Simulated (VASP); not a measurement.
Here is a VASP 6.6.1 calculation.

File INCAR:

```
PREC = Accurate
ENCUT = 520
EDIFF = 1E-6
ISMEAR = -1
SIGMA = 0.3275
LREAL = False
LASPH = True
NELM = 120
ALGO = Normal
ISIF = 2
LWAVE = False
LCHARG = False
GGA = PE
NBANDS = 97
ISYM = 0
GGA_COMPAT = False
```

KPOINTS

```
regular mesh
0
Gamma
  1 1 1
```

Contents of POSCAR:

```
Si3W4N4O12
1.0
    6.6677700000      0.1963220000      0.2687630000
    0.1963220000      6.6521510000     -0.1985320000
    0.2687630000     -0.1985320000      6.6024120000
Si N W O
3 4 4 12
Direct
    0.7928058917      0.5971337847      0.7769192947
    0.4835616697      0.3086489566      0.7200262888
    0.6017906585      0.2606777618      0.3285293033
    0.0914537550     -0.0108574538      0.8007573690
    0.6471927521      0.8295197592      0.9781540066
    0.2635678243      0.5898901801      0.8134190653
    0.5133984115      0.5273723394      0.3631849676
    0.3094761399      0.7973519811      0.6961283464
    0.0970379105      0.5306081975      0.3268064015
    0.6206519845      0.7695348635      0.2956236306
    0.1326038728      0.2350177314      0.8365426946
    0.2669643481      0.3100414841      0.5435836202
    0.4391602845      0.9211712712      0.0306107736
    0.6273288328      0.4551599302      0.7431146424
   -0.0542432863      0.4360781590      0.9405164442
    0.6222729016      0.7603951626      0.6208485385
   -0.1010687466      1.4502348940      0.5423482469
    0.2190311342      0.2764909754      0.2083006698
    0.5767468553      0.1037307234      0.5355536208
    0.0713969822      0.7716169918      0.5231224282
    0.8900378753      0.6946894557      0.2232797404
    0.7709031717      0.1084984375      0.2120728247
    0.2174937394      0.7051401164      0.1771570159
```

Potentials or basis: VASP PAW PBE potentials, release 64 (Si, N, W_sv, O).

Launch:

```console
$ cat potpaw_PBE.64/Si/POTCAR potpaw_PBE.64/N/POTCAR potpaw_PBE.64/W_sv/POTCAR potpaw_PBE.64/O/POTCAR > POTCAR
$ mpirun -np 1 vasp_gam > vasp.out
```

(1) Predict the pressure.

(2) What does it give for the largest force?

Answers

(1) 4.6 GPa.

(2) 12.869 eV/Å.

Caveat: the k points lie up to 0.96 Å⁻¹ apart, too coarse for converged energies, forces and pressures; the atoms stand as in a frame of molecular dynamics; so wide a smearing shifts energies and pressures.

Cost: the PBE single point behind this (23 atoms in its input) needed 62 s of wall time on one MPI rank of Intel Xeon 8481C. The host was shared with other jobs.
